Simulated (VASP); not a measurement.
Input of a VASP 6.6.1 run:

Contents of POSCAR:

```
Nb
1.0
   -1.6550213316      1.6550213316      1.6550213316
    1.6550213316     -1.6550213316      1.6550213316
    1.6550213316      1.6550213316     -1.6550213316
Nb
1
Direct
    0.0000000000      0.0000000000      0.0000000000
```

INCAR.step1

```
SYSTEM = Nb
PREC     = Accurate       ! precision mode
ENCUT    = 520            ! plane-wave cutoff, eV
EDIFF    = 1E-6           ! SCF threshold, eV
ISMEAR   = 0              ! smearing method
SIGMA    = 0.05           ! smearing width, eV
LREAL    = .FALSE.        ! projectors in reciprocal space
LASPH    = .TRUE.         ! aspherical terms in the spheres
NELM     = 150            ! most SCF steps
ALGO     = Normal         ! electronic algorithm
ISIF     = 2              ! what is computed and relaxed
LWAVE    = .FALSE.        ! write WAVECAR
LCHARG   = .TRUE.         ! write CHGCAR
MAGMOM   = 0 0 0          ! initial moments
LSORBIT  = .TRUE.         ! spin-orbit coupling
GGA_COMPAT= .FALSE.      
LORBMOM  = .TRUE.       
LMAXMIX  = 4              ! l up to which the mixer works
GGA      = PE             ! functional
NBANDS   = 24             ! bands
```

Contents of KPOINTS.step1:

```
Automatic mesh
0
G
  18 18 18
  0 0 0
```

File INCAR.step2:

```
SYSTEM = Nb
PREC     = Accurate       ! precision mode
ENCUT    = 520            ! plane-wave cutoff, eV
EDIFF    = 1E-6           ! SCF threshold, eV
ISMEAR   = -5             ! smearing method
SIGMA    = 0.05           ! smearing width, eV
LREAL    = .FALSE.        ! projectors in reciprocal space
LASPH    = .TRUE.         ! aspherical terms in the spheres
NELM     = 150            ! most SCF steps
ALGO     = Normal         ! electronic algorithm
ISIF     = 2              ! what is computed and relaxed
LWAVE    = .FALSE.        ! write WAVECAR
LCHARG   = .FALSE.        ! write CHGCAR
MAGMOM   = 0 0 0          ! initial moments
LORBIT   = 11             ! projections on sites
LSORBIT  = .TRUE.         ! spin-orbit coupling
GGA_COMPAT= .FALSE.      
LORBMOM  = .TRUE.       
LMAXMIX  = 4              ! l up to which the mixer works
GGA      = PE             ! functional
NEDOS    = 1001           ! points of the DOS
ICHARG   = 11             ! starting density
```

File KPOINTS.step2:

```
Automatic mesh
0
G
  27 27 27
  0 0 0
```

Potentials or basis: VASP PAW PBE potentials, release 64 (Nb_sv).

Launch:

```console
$ cat potpaw_PBE.64/Nb_sv/POTCAR > POTCAR
$ cp INCAR.step1 INCAR
$ cp KPOINTS.step1 KPOINTS
$ mpirun -np 1 vasp_ncl > vasp.out
$ cp INCAR.step2 INCAR
$ cp KPOINTS.step2 KPOINTS
$ mpirun -np 1 vasp_ncl > vasp.out
```

Problem. What does it give for the net moment?

Solution. 0.00 μB per cell.

Moments on the atoms (μB; x, y, z):
```
Nb  0.00 0.00 0.00
```

Timing: the VASP run behind this took 4.5 min (wall time) on one MPI rank of Intel Xeon Platinum 8488C (Sapphire Rapids). The host was shared with other jobs.
